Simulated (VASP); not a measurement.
# GaP in VASP: single point with PBE+D3(BJ)

Aim: the single point of GaP with PBE+D3(BJ).

Everything below comes from runs of VASP 6.6.1. Logs are shortened: lines on timing, memory, paths and dates and some standing lists are left out, and cuts for length are marked.

### Step 1. The cell of the first run

The cell holds a slab with vacuum, 2 atoms: a = 3.937 Å, b = 3.937 Å, c = 28.000 Å, α = 90.00°, β = 90.00°, γ = 120.00°.

### Step 2. Single point, PBE+D3(BJ)

INCAR reads:

```
  PREC = Accurate
  ENCUT = 400
  EDIFF = 1E-6
  ISMEAR = 0
  SIGMA = 0.02
  LREAL = False
  LASPH = True
  NELM = 120
  ALGO = Normal
  ISIF = 2
  LWAVE = False
  LCHARG = False
  LDIPOL = True
  IDIPOL = 3
  DIPOL = 0.5 0.5 0.500
  GGA = PE
  IVDW = 12
  NBANDS = 16
  GGA_COMPAT = False
  NELMDL = -8
```

KPOINTS reads:

```
regular mesh
0
Gamma
  9 9 1
```

POSCAR reads:

```
GaP
1.0
    3.9370000000      0.0000000000      0.0000000000
   -1.9685000000      3.4095420147      0.0000000000
    0.0000000000      0.0000000000     28.0000000000
Ga P
1 1
Direct
    0.3333333333      0.6666666667      0.5000000000
    0.6666666667      0.3333333333      0.5000000000
```

Potentials or basis: VASP PAW PBE potentials, release 64 (Ga_d, P).

The run is started by

```bash
cat potpaw_PBE.64/Ga_d/POTCAR potpaw_PBE.64/P/POTCAR > POTCAR
mpirun -np 1 vasp_std > vasp.out
```

OUTCAR:

```text
PREC = Accurate
   ENCUT = 400
   EDIFF = 1E-6
   ISMEAR = 0
   LREAL = False
   LASPH = True
   NELM = 120
   ISIF = 2
   GGA = PE
   IVDW = 12
   NELMDL = -8
 IVDW          = 12

 ion  position               nearest neighbor table
   1  0.333  0.667  0.500-   2 2.27   2 2.27   2 2.27
   2  0.667  0.333  0.500-   1 2.27   1 2.27   1 2.27

  LATTYP: Found a hexagonal cell.
 ALAT       =     3.9370000000
 C/A-ratio  =     7.1120142240

  Lattice vectors:

 A1 = (   3.9370000000,   0.0000000000,   0.0000000000)
 A2 = (  -1.9685000000,   3.4095420147,   0.0000000000)
 A3 = (   0.0000000000,   0.0000000000,  28.0000000000)

Analysis of symmetry for initial positions (statically):
=====================================================================
 Subroutine PRICEL returns:
 Original cell was already a primitive cell.

 Routine SETGRP: Setting up the symmetry group for a
 hexagonal supercell.

 Subroutine GETGRP returns: Found 12 space group operations
 (whereof 12 operations were pure point group operations)
 out of a pool of 24 trial point group operations.

The static configuration has the point symmetry D_3h.

Analysis of symmetry for dynamics (positions and initial velocities):
=====================================================================
 Subroutine PRICEL returns:
 Original cell was already a primitive cell.

 Routine SETGRP: Setting up the symmetry group for a
 hexagonal supercell.

 Subroutine GETGRP returns: Found 12 space group operations
 (whereof 12 operations were pure point group operations)
 out of a pool of 24 trial point group operations.

The dynamic configuration has the point symmetry D_3h.

 Subroutine INISYM returns: Found 12 space group operations
 (whereof 12 operations are pure point group operations),
 and found     1 'primitive' translations

----------------------------------------------------------------------------------------

                                     Primitive cell

  volume of cell :     375.8543

  direct lattice vectors                    reciprocal lattice vectors
     3.937000000  0.000000000  0.000000000     0.254000508  0.146647262  0.000000000
    -1.968500000  3.409542015  0.000000000     0.000000000  0.293294523  0.000000000
     0.000000000  0.000000000 28.000000000     0.000000000  0.000000000  0.035714286

  length of vectors
     3.937000000  3.937000000 28.000000000     0.293294523  0.293294523  0.035714286

  position of ions in fractional coordinates (direct lattice)
     0.333333333  0.666666667  0.500000000
     0.666666667  0.333333333  0.500000000

[... 69 lines left out ...]
   ISIF   =      2    stress and relaxation
   ISYM   =      2    0-nonsym 1-usesym 2-fastsym
   POTIM  = 0.5000    time-step for ionic-motion
   TEBEG  =    0.0;   TEEND  =   0.0 temperature during run
   PSTRESS=    0.0 pullay stress
   NELECT =      18.0000    total number of electrons
   NUPDOWN=      -1.0000    fix difference up-down
   EMIN   =  10.00;   EMAX   =-10.00  energy-range for DOS
   EFERMI =   0.00;   METHOD = LEGACY
   ISMEAR =     0;   SIGMA  =   0.02  broadening in eV -4-tet -1-fermi 0-gaus
   EFERMI_NEDOS =   21; number of points for ismear=-14 and -15
   IALGO  =     38    algorithm
   IMIX   =      4    mixing-type and parameters
     AMIX     =   0.40;   BMIX     =  1.00
     AMIX_MAG =   1.60;   BMIX_MAG =  1.00
  volume/ion in A,a.u.               =     187.93      1268.19
  Fermi-wavevector in a.u.,A,eV,Ry     =   0.594510  1.123461  4.808872  0.353442
  Thomas-Fermi vector in A             =   1.644120
   LORBIT       =      0    0 simple, 1 ext, 2 COOP (PROOUT), +10 PAW based schemes
   GGA     = PE    functional components
   LHFCALC =     F    Hartree Fock is set to
   AEXX    =    0.0000 exact exchange contribution
   IVDW    =    12    specifies the selected vdW correction
   LEPSILON=     F    determine dielectric tensor
   LRPA    =     F    only Hartree local field effects (RPA)
 non-spin polarized calculation
 Gauss-broadening in eV      SIGMA  =   0.02
  energy-cutoff  :      400.00
  volume of cell :      375.85
 maximum number of plane-waves:      6883
 NGX is ok and might be reduce to    28
   NGX = 13   NGY = 13   NGZ = 91

 number of electron      18.0000010 magnetization

 dipolmoment           0.000000      0.000000      0.000000 electrons x Angstroem

 Free energy of the ion-electron system (eV)
  ---------------------------------------------------
  ext. energy  EPLUGINS =         0.00000000
  ---------------------------------------------------
  free energy    TOTEN  =        -8.23482254 eV

  energy without entropy =       -8.23482254  energy(sigma->0) =       -8.23482254

 E-fermi :  -4.1433     XC(G=0):  -1.5420

 val. band max:       -4.2759024837   @ k =   0.3333   0.3333   0.0000
 cond. band min:      -3.1891248706   @ k =   0.0000   0.0000   0.0000
 fundamental gap:      1.0867776131
 Fermi energy:        -4.1433008562

 k-point     1 :       0.0000    0.0000    0.0000
  band No.  band energies     occupation
      1     -19.0919      2.00000
      2     -18.9511      2.00000
      3     -18.9511      2.00000
      4     -18.8972      2.00000
      5     -18.8972      2.00000
      6     -15.4090      2.00000
[... 205 lines left out ...]
      3     -18.9128      2.00000
      4     -18.9067      2.00000
      5     -18.9031      2.00000
      6     -13.4576      2.00000
[... 8 lines left out ...]
     15       3.8492      0.00000
     16       4.3521      0.00000

------------------------ aborting loop because EDIFF is reached ----------------------------------------

 vacuum level on the upper side and lower side of the slab       (xc-potential included)        -0.009        -0.009

 Edisp (eV)   -0.25070

 E8    (eV) :    -0.1134

  FORCE on cell =-STRESS in cart. coord.  units (eV):
  Direction    XX          YY          ZZ          XY          YZ          ZX
  --------------------------------------------------------------------------------------
  -------------------------------------------------------------------------------------
  Total      -0.74211    -0.74211    -0.05502     0.00000    -0.00000     0.00000
  in kB      -3.16345    -3.16345    -0.23452     0.00000    -0.00000     0.00000
  external pressure =       -2.19 kB  Pullay stress =        0.00 kB

 VOLUME and BASIS-vectors are now :
 -----------------------------------------------------------------------------
  energy-cutoff  :      400.00
  volume of cell :      375.85
      direct lattice vectors                 reciprocal lattice vectors
     3.937000000  0.000000000  0.000000000     0.254000508  0.146647262  0.000000000
    -1.968500000  3.409542015  0.000000000     0.000000000  0.293294523  0.000000000
     0.000000000  0.000000000 28.000000000     0.000000000  0.000000000  0.035714286

 POSITION                                       TOTAL-FORCE (eV/Angst)
 -----------------------------------------------------------------------------------
     -0.00000      2.27303     14.00000        -0.000000      0.000000      0.000000
      1.96850      1.13651     14.00000         0.000000     -0.000000      0.000000
 -----------------------------------------------------------------------------------
    total drift:                               -0.000000      0.000000     -0.000000

  FREE ENERGIE OF THE ION-ELECTRON SYSTEM (eV)
  ---------------------------------------------------
  free  energy   TOTEN  =        -8.4855267820 eV

  energy  without entropy=       -8.4855267820  energy(sigma->0) =       -8.48552678

 vacuum level on the upper side and lower side of the slab         1.041         1.041
```

OSZICAR:

```text
N       E                     dE             d eps       ncg     rms          rms(c)
DAV:   1     0.678938214529E+02    0.67894E+02   -0.63796E+03   480   0.654E+02
DAV:   2    -0.219484320764E+01   -0.70089E+02   -0.67630E+02   480   0.154E+02
DAV:   3    -0.846501667997E+01   -0.62702E+01   -0.62415E+01   512   0.480E+01
[... 17 lines left out ...]
DAV:  21    -0.823480113656E+01   -0.18283E-04   -0.85214E-07   424   0.374E-03    0.201E-03
DAV:  22    -0.823481794434E+01   -0.16808E-04   -0.10709E-06   400   0.428E-03    0.593E-04
DAV:  23    -0.823482021112E+01   -0.22668E-05   -0.34963E-08   392   0.104E-03    0.745E-04
DAV:  24    -0.823482234361E+01   -0.21325E-05   -0.37857E-08   376   0.103E-03    0.109E-04
DAV:  25    -0.823482254354E+01   -0.19993E-06   -0.22149E-09   416   0.461E-04
   1 F= -.84855268E+01 E0= -.84855268E+01  d E =-.226096E-22
```

Run time: 1.8 min. Hardware: 1 thread of Intel Xeon 8481C, shared host; peak memory 0.39 GiB.

What came out:

- Free energy: -8.4855 eV
- Band gap on the k mesh: 1.09 eV (least direct gap 1.92 eV)
- Dispersion energy per atom: -0.125 eV

Levels at points of the mesh, in eV from the valence-band top:
```csv
k point,band 5,band 6,band 7,band 8,band 9,band 10,band 11,band 12,band 13,band 14
"(0.00, 0.00, 0.00)",-14.62,-11.13,-2.11,-0.83,-0.83,1.09,4.25,4.53,4.53,5.00
```
